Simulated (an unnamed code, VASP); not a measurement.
# Two plane-wave programs on BeSe3

Contents of INCAR:

```
  ALGO = Normal
  EDIFF = 1E-7
  EDIFFG = -0.01
  ENCUT = 600
  GGA = PE
  IBRION = 2
  ISIF = 3
  ISMEAR = 0
  LASPH = True
  LCHARG = False
  LREAL = False
  LWAVE = False
  NELM = 100
  NSW = 100
  PREC = Accurate
  SIGMA = 0.1
```

KPOINTS

```
k-points
0
Gamma
  8 8 2
```

POSCAR

```
BeSe3
1.0
    3.6186433281      0.0000000000      0.0000000000
    0.0000000000      3.6186433281      0.0000000000
    0.0000000000      0.0000000000     17.5068703149
Be Se
2 6
Direct
    0.5000000000      0.5000000000      0.0000000000
    0.0000000000      0.0000000000      0.0000000000
    0.5000000000      0.0000000000      0.9225203637
    0.0000000000      0.5000000000      0.0774796363
    0.0000000000      0.5000000000      0.3438451219
    0.5000000000      0.0000000000      0.3849615671
    0.5000000000      0.0000000000      0.6561548781
    0.0000000000      0.5000000000      0.6150384329
```

Input for the unnamed code:

```yaml
crystal:
  lattice:
    - [3.6186433281, 0.0, 0.0]
    - [0.0, 3.6186433281, 0.0]
    - [0.0, 0.0, 17.5068703149]
  atoms:
    - { symbol: Be, position: [0.5, 0.5, 0.0] }
    - { symbol: Be, position: [0.0, 0.0, 0.0] }
    - { symbol: Se, position: [0.5, 0.0, 0.9225203637] }
    - { symbol: Se, position: [0.0, 0.5, 0.0774796363] }
    - { symbol: Se, position: [0.0, 0.5, 0.3438451219] }
    - { symbol: Se, position: [0.5, 0.0, 0.3849615671] }
    - { symbol: Se, position: [0.5, 0.0, 0.6561548781] }
    - { symbol: Se, position: [0.0, 0.5, 0.6150384329] }
basis:
  ecutwfc: 420
kpoints:
  mp_grid: { grid: [8, 8, 2] }
hamiltonian:
  xc: pbe
scf:
  occupations: { method: gaussian, width: 0.1 }
output:
  forces: true
  stress: true
  eigenvalues: true
relax:
  adjacent_minimum: "off"
  f_tol: 0.01
  max_steps: 80
  cell: { stress_tol: 0.05 }
```

Alike in both runs: task relaxation of cell and atoms; functional PBE; k mesh 8 × 8 × 2; occupations gaussian, width 0.1 eV; no spin polarisation.

|  | VASP | unnamed code |
| --- | --- | --- |
| version | VASP 6.6.1 | unnamed code |
| potentials or method | VASP PAW PBE potentials, release 64 (Be, Se) | scalar-relativistic, plane waves, PAW |
| plane-wave cutoff (eV) | 600 | 420 |
| valence electrons in the cell | 40 | 100 |

|  | VASP | unnamed code | unnamed code less VASP |
| --- | --- | --- | --- |
| gap on the k mesh at the Fermi level, each at its own relaxed structure (eV) | none | none | - |
| relaxed volume (Å³/atom) | 28.71 | 28.66 | -0.052 |
| relaxed length of the cell vector where the two differ most in proportion (Å) | 3.621 | 3.619 | -0.0022 |

A gap of «none» marks a metal or a gap that the smearing closes. VASP's potentials hold 40 valence electrons a cell and the unnamed code's 100, so a difference there can come from the potentials and not from the codes.

Run times:

- unnamed code: 22 s of wall time on 1 thread of an Intel Xeon 6975P-C (Granite Rapids), started by `dft run input.yaml --threads 1 --pin off --max-ram 2560MiB --backend cpu --events-out ev --progress --plain --runs-dir out`.

Each run was timed once on a host shared with other jobs, which can slow it. The unnamed code's time covers its whole relaxation, of 2 steps. The unnamed code was a development build.
